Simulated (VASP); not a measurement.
# Hf3F in VASP: further runs

The runs below take Hf3F through single point, with LDA.

Everything below comes from runs of VASP 6.6.1. Logs are shortened: lines on timing, memory, paths and dates and some standing lists are left out, and cuts for length are marked.

## Step 1: The cell of the first run

The cell holds a slab with vacuum, 4 atoms: a = 3.083 Å, b = 3.083 Å, c = 21.093 Å, α = 90.00°, β = 90.00°, γ = 90.00°.

## Step 2: Single point, LDA

The input, INCAR:

```
SYSTEM = Hf3F
ALGO = Normal
AMIX = 0.1
AMIX_MAG = 0.4
BMIX = 1E-4
BMIX_MAG = 1E-4
DIPOL = 0.5 0.5 0.359
EDIFF = 1E-6
ENCUT = 640
GGA = CA
GGA_COMPAT = .FALSE.
IDIPOL = 3
ISIF = 2
ISMEAR = 0
KPAR = 4
LASPH = .TRUE.
LCHARG = .FALSE.
LDIPOL = .TRUE.
LREAL = .FALSE.
LWAVE = .FALSE.
NBANDS = 26
NELM = 300
NELMDL = -8
PREC = Accurate
SIGMA = 0.1
```

The input, KPOINTS:

```
k-points
0
G
  9 9 1
  0 0 0
```

The input, POSCAR:

```
Hf3F
1.0
    3.0829071749      0.0000000000      0.0000000000
    0.0000000000      3.0829071749      0.0000000000
    0.0000000000      0.0000000000     21.0927836031
Hf F
3 1
Direct
    0.5000000000      0.5000000000      0.1896383178
    0.0000000000      0.0000000000      0.2867330108
    0.5000000000      0.5000000000      0.3836754672
    0.7500000000      0.7500000000      0.5766324555
```

Potentials or basis: VASP PAW LDA potentials, release 64 (Hf_pv, F).

Command:

```console
$ cat potpaw_LDA.64/Hf_pv/POTCAR potpaw_LDA.64/F/POTCAR > POTCAR
$ mpirun -np 4 vasp_std > vasp.out
```

OUTCAR:

```text
SYSTEM = Hf3F
   AMIX = 0.1
   AMIX_MAG = 0.4
   EDIFF = 1E-6
   ENCUT = 640
   GGA = CA
   ISIF = 2
   ISMEAR = 0
   LASPH = .TRUE.
   LREAL = .FALSE.
   NELM = 300
   NELMDL = -8
   PREC = Accurate

 ion  position               nearest neighbor table
   1  0.500  0.500  0.190-   2 2.99   2 2.99   2 2.99   2 2.99
   2  0.000  0.000  0.287-   3 2.99   3 2.99   3 2.99   3 2.99   1 2.99   1 2.99   1 2.99   1 2.99

   3  0.500  0.500  0.384-   2 2.99   2 2.99   2 2.99   2 2.99
   4  0.750  0.750  0.577-

  LATTYP: Found a simple tetragonal cell.
 ALAT       =     3.0829071749
 C/A-ratio  =     6.8418484263

  Lattice vectors:

 A1 = (   3.0829071749,   0.0000000000,   0.0000000000)
 A2 = (   0.0000000000,   3.0829071749,   0.0000000000)
 A3 = (   0.0000000000,   0.0000000000,  21.0927836031)

Analysis of symmetry for initial positions (statically):
=====================================================================
 Subroutine PRICEL returns:
 Original cell was already a primitive cell.

 Routine SETGRP: Setting up the symmetry group for a
 simple tetragonal supercell.

 Subroutine GETGRP returns: Found  2 space group operations
 (whereof  2 operations were pure point group operations)
 out of a pool of 16 trial point group operations.

The static configuration has the point symmetry C_1h.

Analysis of symmetry for dynamics (positions and initial velocities):
=====================================================================
 Subroutine PRICEL returns:
 Original cell was already a primitive cell.

 Routine SETGRP: Setting up the symmetry group for a
 simple tetragonal supercell.

 Subroutine GETGRP returns: Found  2 space group operations
 (whereof  2 operations were pure point group operations)
 out of a pool of 16 trial point group operations.

The dynamic configuration has the point symmetry C_1h.

 Subroutine INISYM returns: Found  2 space group operations
 (whereof  2 operations are pure point group operations),
 and found     1 'primitive' translations

----------------------------------------------------------------------------------------

                                     Primitive cell

  volume of cell :     200.4725

  direct lattice vectors                    reciprocal lattice vectors
     3.082907175  0.000000000  0.000000000     0.324369157  0.000000000  0.000000000
     0.000000000  3.082907175  0.000000000     0.000000000  0.324369157  0.000000000
     0.000000000  0.000000000 21.092783603     0.000000000  0.000000000  0.047409579

  length of vectors
     3.082907175  3.082907175 21.092783603     0.324369157  0.324369157  0.047409579

  position of ions in fractional coordinates (direct lattice)
     0.500000000  0.500000000  0.189638318
     0.000000000  0.000000000  0.286733011
     0.500000000  0.500000000  0.383675467
     0.750000000  0.750000000  0.576632455

  ion indices of the primitive-cell ions
   primitive index   ion index
                 1           1
                 2           2
                 3           3
                 4           4

----------------------------------------------------------------------------------------

 KPOINTS: k-points

Automatic generation of k-mesh.
 Grid dimensions read from file:
 generate k-points for:    9    9    1

 Generating k-lattice:

  Cartesian coordinates                     Fractional coordinates (reciprocal lattice)
     0.036041017  0.000000000  0.000000000     0.111111111  0.000000000  0.000000000
     0.000000000  0.036041017  0.000000000     0.000000000  0.111111111  0.000000000
     0.000000000  0.000000000  0.047409579     0.000000000  0.000000000  1.000000000

  Length of vectors
     0.036041017  0.036041017  0.047409579

  Shift w.r.t. Gamma in fractional coordinates (k-lattice)
     0.000000000  0.000000000  0.000000000

 Subroutine IBZKPT returns following result:
 ===========================================

 Found     25 irreducible k-points:

 Following reciprocal coordinates:
            Coordinates               Weight
  0.000000  0.000000  0.000000      1.000000
  0.111111  0.000000  0.000000      4.000000
  0.222222  0.000000  0.000000      4.000000
  0.333333  0.000000  0.000000      4.000000
  0.444444  0.000000  0.000000      4.000000
  0.111111  0.111111  0.000000      2.000000
[... 16 lines left out ...]
 -0.333333  0.444444  0.000000      4.000000
  0.444444  0.444444  0.000000      2.000000
   k-points           NKPTS =     25   k-points in BZ     NKDIM =     25   number of bands    NBANDS=     26
   number of dos      NEDOS =    301   number of ions     NIONS =      4
   total plane-waves  NPLWV = 141120
   dimension x,y,z NGX =    28 NGY =   28 NGZ =  180
   dimension x,y,z NGXF=    56 NGYF=   56 NGZF=  360
   ions per type =               3   1
   NGX,Y,Z   is equivalent  to a cutoff of  15.10, 15.10, 14.19 a.u.
   NGXF,Y,Z  is equivalent  to a cutoff of  30.20, 30.20, 28.37 a.u.
 SYSTEM =  Hf3F
   PREC   = accura    normal or accurate (medium, high low for compatibility)
   ISTART =      0    job   : 0-new  1-cont  2-samecut
   ICHARG =      2    charge: 1-file 2-atom 10-const
   ISPIN  =      1    spin polarized calculation?
   LNONCOLLINEAR =      F non collinear calculations
   LSORBIT =      F    spin-orbit coupling
   LASPH  =      T    aspherical Exc in radial PAW
   ENCUT  =  640.0 eV  47.04 Ry    6.86 a.u.   6.36  6.36 43.51*2*pi/ulx,y,z
   NELM   =    300;   NELMIN=  2; NELMDL= -8     # of ELM steps
   EDIFF  = 0.1E-05   stopping-criterion for ELM
   LREAL  =      F    real-space projection
   EDIFFG = 0.1E-04   stopping-criterion for IOM
   NSW    =      0    number of steps for IOM
   IBRION =     -1    ionic relax: 0-MD 1-quasi-New 2-CG
   NFREE  =      0    steps in history (QN), initial steepest desc. (CG)
   ISIF   =      2    stress and relaxation
   ISYM   =      2    0-nonsym 1-usesym 2-fastsym
   POTIM  = 0.5000    time-step for ionic-motion
   TEBEG  =    0.0;   TEEND  =   0.0 temperature during run
   PSTRESS=    0.0 pullay stress
   NELECT =      37.0000    total number of electrons
   NUPDOWN=      -1.0000    fix difference up-down
   EMIN   =  10.00;   EMAX   =-10.00  energy-range for DOS
   EFERMI =   0.00;   METHOD = LEGACY
   ISMEAR =     0;   SIGMA  =   0.10  broadening in eV -4-tet -1-fermi 0-gaus
   EFERMI_NEDOS =   21; number of points for ismear=-14 and -15
   IALGO  =     38    algorithm
   IMIX   =      4    mixing-type and parameters
     AMIX     =   0.10;   BMIX     =  0.00
     AMIX_MAG =   0.40;   BMIX_MAG =  0.00
  volume/ion in A,a.u.               =      50.12       338.21
  Fermi-wavevector in a.u.,A,eV,Ry     =   0.932088  1.761392 11.820591  0.868789
  Thomas-Fermi vector in A             =   2.058650
   LORBIT       =      0    0 simple, 1 ext, 2 COOP (PROOUT), +10 PAW based schemes
   GGA     = CA    functional components
   LHFCALC =     F    Hartree Fock is set to
   AEXX    =    0.0000 exact exchange contribution
   IVDW    =     0    specifies the selected vdW correction
   LEPSILON=     F    determine dielectric tensor
   LRPA    =     F    only Hartree local field effects (RPA)
 non-spin polarized calculation
 Gauss-broadening in eV      SIGMA  =   0.10
  energy-cutoff  :      640.00
  volume of cell :      200.47
 maximum number of plane-waves:      7414
 NGX is ok and might be reduce to    28

 dipolmoment           0.000000      0.000000     -0.094136 electrons x Angstroem

 number of electron      37.0000003 magnetization

 dipolmoment           0.000000      0.000000      0.367636 electrons x Angstroem

 Free energy of the ion-electron system (eV)
  ---------------------------------------------------
  ext. energy  EPLUGINS =         0.00000000
  ---------------------------------------------------
  free energy    TOTEN  =       -31.01655306 eV

  energy without entropy =      -30.94784446  energy(sigma->0) =      -30.98219876

 E-fermi :  -3.2915     XC(G=0):  -5.4278

 val. band max:       -3.2951120450   @ k =  -0.1111   0.3333   0.0000
 cond. band min:      -3.2820363138   @ k =  -0.1111   0.4444   0.0000
 fundamental gap:      0.0130757312
 Fermi energy:        -3.2914723603

 k-point     1 :       0.0000    0.0000    0.0000
  band No.  band energies     occupation
      1     -34.2016      2.00000
      2     -33.9297      2.00000
      3     -33.6541      2.00000
      4     -33.6539      2.00000
      5     -33.4448      2.00000
      6     -33.4444      2.00000
[... 18 lines left out ...]
     25      -0.0343      0.00000
     26      -0.0341      0.00000

 k-point     2 :       0.1111    0.0000    0.0000
  band No.  band energies     occupation
      1     -34.1896      2.00000
      2     -33.9369      2.00000
      3     -33.7208      2.00000
      4     -33.6453      2.00000
      5     -33.5250      2.00000
      6     -33.4363      2.00000
[... 18 lines left out ...]
     25      -0.3562      0.00000
     26      -0.2125      0.00000

 k-point     3 :       0.2222    0.0000    0.0000
  band No.  band energies     occupation
      1     -34.1680      2.00000
      2     -33.9844      2.00000
      3     -33.8555      2.00000
      4     -33.7047      2.00000
      5     -33.6233      2.00000
      6     -33.4147      2.00000
[... 18 lines left out ...]
     25      -1.0125      0.00000
     26      -0.3281      0.00000

 k-point     4 :       0.3333    0.0000    0.0000
  band No.  band energies     occupation
      1     -34.1714      2.00000
      2     -34.1321      2.00000
      3     -33.9094      2.00000
      4     -33.8754      2.00000
      5     -33.5985      2.00000
      6     -33.3890      2.00000
[... 18 lines left out ...]
     25      -0.8382      0.00000
     26      -0.2691      0.00000

 k-point     5 :       0.4444    0.0000    0.0000
  band No.  band energies     occupation
      1     -34.2535      2.00000
      2     -34.1844      2.00000
      3     -34.0181      2.00000
      4     -33.8781      2.00000
      5     -33.5823      2.00000
      6     -33.3715      2.00000
[... 18 lines left out ...]
     25      -0.7165      0.00000
     26      -0.5522      0.00000

 k-point     6 :       0.1111    0.1111    0.0000
  band No.  band energies     occupation
      1     -34.1779      2.00000
      2     -33.9371      2.00000
      3     -33.7171      2.00000
      4     -33.7141      2.00000
      5     -33.5213      2.00000
      6     -33.5072      2.00000
[... 427 lines left out ...]
 k-point    21 :      -0.3333    0.3333    0.0000
  band No.  band energies     occupation
      1     -34.1026      2.00000
      2     -34.0543      2.00000
      3     -34.0202      2.00000
      4     -33.8874      2.00000
      5     -33.8366      2.00000
      6     -33.7798      2.00000
[... 18 lines left out ...]
     25      -0.4894      0.00000
     26       0.2003      0.00000

 k-point    22 :       0.4444    0.3333    0.0000
  band No.  band energies     occupation
      1     -34.1743      2.00000
      2     -34.0921      2.00000
      3     -34.0011      2.00000
      4     -33.9712      2.00000
      5     -33.8429      2.00000
      6     -33.7603      2.00000
[... 18 lines left out ...]
     25      -0.2869      0.00000
     26       0.7898      0.00000

 k-point    23 :      -0.3333    0.4444    0.0000
  band No.  band energies     occupation
      1     -34.1743      2.00000
      2     -34.0922      2.00000
      3     -34.0010      2.00000
      4     -33.9711      2.00000
      5     -33.8429      2.00000
      6     -33.7603      2.00000
[... 18 lines left out ...]
     25      -0.2868      0.00000
     26       0.7901      0.00000

 k-point    24 :       0.4444    0.4444    0.0000
  band No.  band energies     occupation
      1     -34.1711      2.00000
      2     -34.1688      2.00000
      3     -33.9993      2.00000
      4     -33.9495      2.00000
      5     -33.9462      2.00000
      6     -33.7444      2.00000
[... 18 lines left out ...]
     25       0.5561      0.00000
     26       1.2433      0.00000

 [... further k-points ...]

------------------------ aborting loop because EDIFF is reached ----------------------------------------

 vacuum level on the upper side and lower side of the slab       (xc-potential included)         3.408        -3.439

  FORCE on cell =-STRESS in cart. coord.  units (eV):
  Direction    XX          YY          ZZ          XY          YZ          ZX
  --------------------------------------------------------------------------------------
  -------------------------------------------------------------------------------------
  Total       -2.0807775     -2.0807775     -2.5525571     -0.0088359     -0.0385892     -0.0385892
  in kB      -16.6295861    -16.6295861    -20.4000512     -0.0706164     -0.3084054     -0.3084054
  external PRESSURE =     -17.8864078 kB  Pullay stress =       0.0000000 kB

 VOLUME and BASIS-vectors are now :
 -----------------------------------------------------------------------------
  energy-cutoff  :      640.00
  volume of cell :      200.47
      direct lattice vectors                 reciprocal lattice vectors
     3.082907175  0.000000000  0.000000000     0.324369157  0.000000000  0.000000000
     0.000000000  3.082907175  0.000000000     0.000000000  0.324369157  0.000000000
     0.000000000  0.000000000 21.092783603     0.000000000  0.000000000  0.047409579

 POSITION                                       TOTAL-FORCE (eV/Angst)
 -----------------------------------------------------------------------------------
      1.54145      1.54145      4.00000         0.000711      0.000711      0.038897
      0.00000      0.00000      6.04800        -0.002835     -0.002835     -0.045271
      1.54145      1.54145      8.09278         0.012370      0.012370      0.622136
      2.31218      2.31218     12.16278        -0.010247     -0.010247     -0.615762
 -----------------------------------------------------------------------------------
    total drift:                               -0.000175     -0.000175      0.000871

  FREE ENERGIE OF THE ION-ELECTRON SYSTEM (eV)
  ---------------------------------------------------
  free  energy   TOTEN  =       -31.0165530587 eV

  energy  without entropy=      -30.9478444629  energy(sigma->0) =      -30.98219876

 vacuum level on the upper side and lower side of the slab         7.890         0.887
```

Run time: 12 min. Hardware: 4 MPI ranks of Intel Xeon Platinum 8375C at 2.90GHz (Ice Lake), shared host; peak memory 0.4 GiB.

What came out:

* Free energy: -31.0166 eV
* Largest force: 0.622 eV/Å
* Band gap on the k mesh: zero (an odd number of electrons rules out a gap without spin polarisation)

Forces in eV/Å, atoms in the order of the input:
```
Hf   0.001  0.001  0.039
Hf  -0.003 -0.003 -0.045
Hf   0.012  0.012  0.622
F   -0.010 -0.010 -0.616
```

Levels at points of the mesh, in eV from the Fermi level:
```csv
k point,band 16,band 17,band 18,band 19,band 20,band 21,band 22,band 23
"(0.00, 0.00, 0.00)",-0.49,0.02,0.03,0.03,0.91,0.99,1.71,1.71
```

Caveat: spin-orbit coupling is left out, which moves the levels of the heavy elements.

(Continued in part 2 of 2.)
